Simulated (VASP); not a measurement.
# SiGe2 (P-3m1) in VASP: relaxation of cell and atoms with PBE

Aim: the relaxation of cell and atoms of SiGe2 with PBE.

Everything below comes from runs of VASP 6.6.1. Logs are shortened: lines on timing, memory, paths and dates and some standing lists are left out, and cuts for length are marked.

### 1 The cell of the first run

It takes space group P-3m1 (No. 164, trigonal). Conventional cell: a = 3.821 Å, b = 3.821 Å, c = 9.360 Å, α = 90.00°, β = 90.00°, γ = 120.00°. Si (site symmetry 3m) has 3 Si at 2.34 Å and 1 Ge at 2.34 Å within 3.1 Å. Within 3.1 Å of Ge (site symmetry 3m) lie 3 Ge at 2.34 Å and 1 Si at 2.34 Å. Within 3.1 Å of Ge (site symmetry 3m) lie 4 Ge at 2.34 Å.

### 2 Relaxation of cell and atoms, PBE

Input file INCAR:

```
SYSTEM = SiGe2
ALGO = Normal ; EDIFF = 1E-7
EDIFFG = -0.005 ; ENCUT = 600
GGA = PE ; IBRION = 2
ISIF = 3 ; ISMEAR = -1
LASPH = .True. ; LCHARG = .False.
LREAL = .False. ; LWAVE = .False.
NELM = 100 ; NSW = 80
PREC = Accurate ; SIGMA = 0.02
```

Input file KPOINTS:

```
k-points
0
Gamma
  12 12 4
  0 0 0
```

Input file POSCAR:

```
SiGe2
1.0
    3.8212039987      0.0000000000      0.0000000000
   -1.9106019994      3.3092597360      0.0000000000
    0.0000000000      0.0000000000      9.3600000000
Si Ge
2 4
Direct
    0.6666666667      0.3333333333      0.5416666667
    0.3333333333      0.6666666667      0.4583333333
    0.3333333333      0.6666666667      0.2083333333
    0.0000000000      0.0000000000      0.8750000000
    0.0000000000      0.0000000000      0.1250000000
    0.6666666667      0.3333333333      0.7916666667
```

Potentials or basis: VASP PAW PBE potentials, release 64 (Si, Ge_d).

Command:

```sh
cat potpaw_PBE.64/Si/POTCAR potpaw_PBE.64/Ge_d/POTCAR > POTCAR
mpirun -np 1 vasp_std > vasp.out
```

OUTCAR:

```text
SYSTEM = SiGe2
   EDIFF = 1E-7
   EDIFFG = -0.005
   ENCUT = 600
   GGA = PE
   IBRION = 2
   ISIF = 3
   ISMEAR = -1
   LASPH = .True.
   LREAL = .False.
   NELM = 100
   NSW = 80
   PREC = Accurate

 ion  position               nearest neighbor table
   1  0.667  0.333  0.542-   2 2.34   6 2.34   2 2.34   2 2.34
   2  0.333  0.667  0.458-   1 2.34   3 2.34   1 2.34   1 2.34
   3  0.333  0.667  0.208-   5 2.34   5 2.34   2 2.34   5 2.34
   4  0.000  0.000  0.875-   6 2.34   6 2.34   5 2.34   6 2.34
   5  0.000  0.000  0.125-   3 2.34   3 2.34   4 2.34   3 2.34
   6  0.667  0.333  0.792-   4 2.34   4 2.34   1 2.34   4 2.34

  LATTYP: Found a hexagonal cell.
 ALAT       =     3.8212039987
 C/A-ratio  =     2.4494897428

  Lattice vectors:

 A1 = (   3.8212039987,   0.0000000000,   0.0000000000)
 A2 = (  -1.9106019994,   3.3092597360,   0.0000000000)
 A3 = (   0.0000000000,   0.0000000000,   9.3600000000)

Analysis of symmetry for initial positions (statically):
=====================================================================
 Subroutine PRICEL returns:
 Original cell was already a primitive cell.

 Routine SETGRP: Setting up the symmetry group for a
 hexagonal supercell.

 Subroutine GETGRP returns: Found 12 space group operations
 (whereof 12 operations were pure point group operations)
 out of a pool of 24 trial point group operations.

The static configuration has the point symmetry D_3d.

Analysis of symmetry for dynamics (positions and initial velocities):
=====================================================================
 Subroutine PRICEL returns:
 Original cell was already a primitive cell.

 Routine SETGRP: Setting up the symmetry group for a
 hexagonal supercell.

 Subroutine GETGRP returns: Found 12 space group operations
 (whereof 12 operations were pure point group operations)
 out of a pool of 24 trial point group operations.

The dynamic configuration has the point symmetry D_3d.

 Subroutine INISYM returns: Found 12 space group operations
 (whereof 12 operations are pure point group operations),
 and found     1 'primitive' translations

----------------------------------------------------------------------------------------

                                     Primitive cell

  volume of cell :     118.3605

  direct lattice vectors                    reciprocal lattice vectors
     3.821203999  0.000000000  0.000000000     0.261697622  0.151091193  0.000000000
    -1.910601999  3.309259736  0.000000000     0.000000000  0.302182385  0.000000000
     0.000000000  0.000000000  9.360000000     0.000000000  0.000000000  0.106837607

  length of vectors
     3.821203999  3.821203999  9.360000000     0.302182385  0.302182385  0.106837607

  position of ions in fractional coordinates (direct lattice)
     0.666666667  0.333333333  0.541666667
     0.333333333  0.666666667  0.458333333
     0.333333333  0.666666667  0.208333333
     0.000000000  0.000000000  0.875000000
     0.000000000  0.000000000  0.125000000
     0.666666667  0.333333333  0.791666667

  ion indices of the primitive-cell ions
   primitive index   ion index
                 1           1
                 2           2
                 3           3
                 4           4
                 5           5
                 6           6

----------------------------------------------------------------------------------------

 KPOINTS: k-points

Automatic generation of k-mesh.
 Grid dimensions read from file:
 generate k-points for:   12   12    4

 Generating k-lattice:

  Cartesian coordinates                     Fractional coordinates (reciprocal lattice)
     0.021808135  0.012590933  0.000000000     0.083333333  0.000000000  0.000000000
     0.000000000  0.025181865  0.000000000     0.000000000  0.083333333  0.000000000
     0.000000000  0.000000000  0.026709402     0.000000000  0.000000000  0.250000000

  Length of vectors
     0.025181865  0.025181865  0.026709402

  Shift w.r.t. Gamma in fractional coordinates (k-lattice)
     0.000000000  0.000000000  0.000000000

 Subroutine IBZKPT returns following result:
 ===========================================

 Found     69 irreducible k-points:

 Following reciprocal coordinates:
            Coordinates               Weight
  0.000000  0.000000  0.000000      1.000000
  0.083333 -0.000000  0.000000      6.000000
  0.166667  0.000000  0.000000      6.000000
  0.250000  0.000000  0.000000      6.000000
  0.333333  0.000000  0.000000      6.000000
  0.416667  0.000000  0.000000      6.000000
[... 16 lines left out ...]
  0.166667  0.000000  0.250000      6.000000
  0.000000  0.166667  0.250000      6.000000
 [... further k-points ...]
   k-points           NKPTS =     69   k-points in BZ     NKDIM =     69   number of bands    NBANDS=     38
   number of dos      NEDOS =    301   number of ions     NIONS =      6
   total plane-waves  NPLWV =  81920
   dimension x,y,z NGX =    32 NGY =   32 NGZ =   80
   dimension x,y,z NGXF=    64 NGYF=   64 NGZF=  160
   ions per type =               2   4
   NGX,Y,Z   is equivalent  to a cutoff of  13.92, 13.92, 14.21 a.u.
   NGXF,Y,Z  is equivalent  to a cutoff of  27.84, 27.84, 28.42 a.u.
 SYSTEM =  SiGe2
   PREC   = accura    normal or accurate (medium, high low for compatibility)
   ISTART =      0    job   : 0-new  1-cont  2-samecut
   ICHARG =      2    charge: 1-file 2-atom 10-const
   ISPIN  =      1    spin polarized calculation?
   LNONCOLLINEAR =      F non collinear calculations
   LSORBIT =      F    spin-orbit coupling
   LASPH  =      T    aspherical Exc in radial PAW
   ENCUT  =  600.0 eV  44.10 Ry    6.64 a.u.   7.63  7.63 18.69*2*pi/ulx,y,z
   NELM   =    100;   NELMIN=  2; NELMDL= -5     # of ELM steps
   EDIFF  = 0.1E-06   stopping-criterion for ELM
   LREAL  =      F    real-space projection
   EDIFFG = -.5E-02   stopping-criterion for IOM
   NSW    =     80    number of steps for IOM
   IBRION =      2    ionic relax: 0-MD 1-quasi-New 2-CG
   NFREE  =      1    steps in history (QN), initial steepest desc. (CG)
   ISIF   =      3    stress and relaxation
   ISYM   =      2    0-nonsym 1-usesym 2-fastsym
   POTIM  = 0.5000    time-step for ionic-motion
   TEBEG  =    0.0;   TEEND  =   0.0 temperature during run
   PSTRESS=    0.0 pullay stress
   NELECT =      64.0000    total number of electrons
   NUPDOWN=      -1.0000    fix difference up-down
   EMIN   =  10.00;   EMAX   =-10.00  energy-range for DOS
   EFERMI =   0.00;   METHOD = LEGACY
   ISMEAR =    -1;   SIGMA  =   0.02  broadening in eV -4-tet -1-fermi 0-gaus
   EFERMI_NEDOS =   21; number of points for ismear=-14 and -15
   IALGO  =     38    algorithm
   IMIX   =      4    mixing-type and parameters
     AMIX     =   0.40;   BMIX     =  1.00
     AMIX_MAG =   1.60;   BMIX_MAG =  1.00
  volume/ion in A,a.u.               =      19.73       133.12
  Fermi-wavevector in a.u.,A,eV,Ry     =   1.333724  2.520372 24.202298  1.778819
  Thomas-Fermi vector in A             =   2.462560
   LORBIT       =      0    0 simple, 1 ext, 2 COOP (PROOUT), +10 PAW based schemes
   GGA     = PE    functional components
   LHFCALC =     F    Hartree Fock is set to
   AEXX    =    0.0000 exact exchange contribution
   IVDW    =     0    specifies the selected vdW correction
   LEPSILON=     F    determine dielectric tensor
   LRPA    =     F    only Hartree local field effects (RPA)
 conjugate gradient relaxation of ions
 non-spin polarized calculation
  energy-cutoff  :      600.00
  volume of cell :      118.36
 maximum number of plane-waves:      4015
 NGX is ok and might be reduce to    32
   NGX = 15   NGY = 15   NGZ = 37

--------------------------------------- Ionic step        1  -------------------------------------------

 number of electron      64.0000003 magnetization

 Free energy of the ion-electron system (eV)
  ---------------------------------------------------
  ext. energy  EPLUGINS =         0.00000000
  ---------------------------------------------------
  free energy    TOTEN  =       -28.15133952 eV

  energy without entropy =      -28.15133928  energy(sigma->0) =      -28.15133940

 E-fermi :   6.4963     XC(G=0): -10.2203

 val. band max:        6.3045291774   @ k =   0.0000   0.0000   0.0000
 cond. band min:       6.7076919569   @ k =   0.0000   0.4167   0.2500
 fundamental gap:      0.4031627795
 Fermi energy:         6.4962749438

 k-point     1 :       0.0000    0.0000    0.0000
  band No.  band energies     occupation
      1     -18.6080      2.00000
      2     -18.6080      2.00000
      3     -18.5895      2.00000
      4     -18.5866      2.00000
      5     -18.5866      2.00000
      6     -18.5105      2.00000
[... 2081 lines left out ...]
  FREE ENERGIE OF THE ION-ELECTRON SYSTEM (eV)
  ---------------------------------------------------
  free  energy   TOTEN  =       -28.7879047912 eV

  energy  without entropy=      -28.7879027395  energy(sigma->0) =      -28.78790377

[... ionic steps 4 to 7 ...]

--------------------------------------- Ionic step        8  -------------------------------------------

 number of electron      64.0000005 magnetization

------------------------ aborting loop because EDIFF is reached ----------------------------------------

  FORCE on cell =-STRESS in cart. coord.  units (eV):
  Direction    XX          YY          ZZ          XY          YZ          ZX
  --------------------------------------------------------------------------------------
  -------------------------------------------------------------------------------------
  Total       -0.0212168     -0.0212168      0.0707528      0.0000000     -0.0000000      0.0000000
  in kB       -0.2509179     -0.2509179      0.8367480      0.0000000     -0.0000000      0.0000000
  external PRESSURE =       0.1116374 kB  Pullay stress =       0.0000000 kB
[... 65 lines left out ...]
  energy  without entropy=      -28.8073361004  energy(sigma->0) =      -28.80733814

--------------------------------------- Ionic step       10  -------------------------------------------

 number of electron      64.0000002 magnetization

 Free energy of the ion-electron system (eV)
  ---------------------------------------------------
  ext. energy  EPLUGINS =         0.00000000
  ---------------------------------------------------
  free energy    TOTEN  =       -28.80734317 eV

  energy without entropy =      -28.80733904  energy(sigma->0) =      -28.80734110

 E-fermi :   5.1143     XC(G=0):  -9.6064

 val. band max:        4.9915501775   @ k =   0.0000   0.0000   0.0000
 cond. band min:       5.2229209855   @ k =   0.0000   0.0000   0.0000
 fundamental gap:      0.2313708080
 Fermi energy:         5.1142634024

 k-point     1 :       0.0000    0.0000    0.0000
  band No.  band energies     occupation
      1     -19.6964      2.00000
      2     -19.6964      2.00000
      3     -19.6808      2.00000
      4     -19.6808      2.00000
      5     -19.6734      2.00000
      6     -19.6238      2.00000
[... 1008 lines left out ...]
  FREE ENERGIE OF THE ION-ELECTRON SYSTEM (eV)
  ---------------------------------------------------
  free  energy   TOTEN  =       -28.8073431682 eV

  energy  without entropy=      -28.8073390410  energy(sigma->0) =      -28.80734110

 reached required accuracy - stopping structural energy minimisation
```

Run time: 63 min. Hardware: 1 thread of Oxide Virtual Turin-like, shared host; peak memory 0.45 GiB.

What came out:

| Item | Value |
| --- | --- |
| Free energy | -28.8073 eV |
| Relaxed volume | 22.58 Å³/atom |
| Relaxed cell | a = 3.996 Å, b = 3.996 Å, c = 9.797 Å, α = 90.00°, β = 90.00°, γ = 120.00° |
| Space group after relaxing (to 0.1 Å) | P-3m1 (No. 164) |
| Energy gained by relaxing | 109.3 meV/atom |
| Ionic steps | 10 |
| Pressure after relaxing | 0.0 GPa |
| Band gap on the k mesh | 0.23 eV |

Step by step:
| step | energy change (eV) | largest force (eV/Å) | pressure (GPa) | volume (Å³) |
| --- | --- | --- | --- | --- |
| 1 | 0.0000 | 0.5646 | 12.94 | 118.36 |
| 2 | -0.4421 | 0.1764 | -4.87 | 147.81 |
| 3 | -0.6366 | 0.2937 | -0.13 | 135.87 |
| 4 | -0.6476 | 0.2152 | -0.09 | 135.71 |
| 5 | -0.6550 | 0.0893 | 0.01 | 135.46 |
| 6 | -0.6551 | 0.0931 | 0.03 | 135.44 |
| 7 | -0.6556 | 0.0514 | 0.00 | 135.50 |
| 8 | -0.6559 | 0.0357 | 0.01 | 135.48 |
| 9 | -0.6560 | 0.0070 | 0.00 | 135.52 |
| 10 | -0.6560 | 0.0009 | 0.01 | 135.51 |

Final structure:
```
CELL_PARAMETERS angstrom
3.99643 0.00000 0.00000
-1.99822 3.46101 0.00000
0.00000 0.00000 9.79704
ATOMIC_POSITIONS crystal
Si 0.66667 0.33333 0.53760
Si 0.33333 0.66667 0.46240
Ge 0.33333 0.66667 0.21440
Ge 0.00000 0.00000 0.87334
Ge 0.00000 0.00000 0.12666
Ge 0.66667 0.33333 0.78560
```

Levels at points of the mesh, in eV from the valence-band top:
| k point | band 29 | band 30 | band 31 | band 32 | band 33 | band 34 | band 35 | band 36 |
| --- | --- | --- | --- | --- | --- | --- | --- | --- |
| (0.00, 0.00, 0.00) | -0.94 | -0.12 | 0.00 | 0.00 | 0.23 | 0.72 | 0.93 | 2.29 |
| (0.50, 0.00, 0.00) | -3.01 | -2.93 | -2.01 | -1.79 | 0.58 | 0.68 | 1.62 | 1.76 |
| (0.00, 0.00, 0.50) | -0.64 | -0.64 | -0.35 | -0.35 | 0.41 | 1.21 | 1.23 | 2.64 |
| (0.50, 0.00, 0.50) | -2.90 | -2.52 | -1.40 | -1.35 | 0.39 | 0.67 | 1.30 | 2.47 |

A k mesh can miss the band edges.
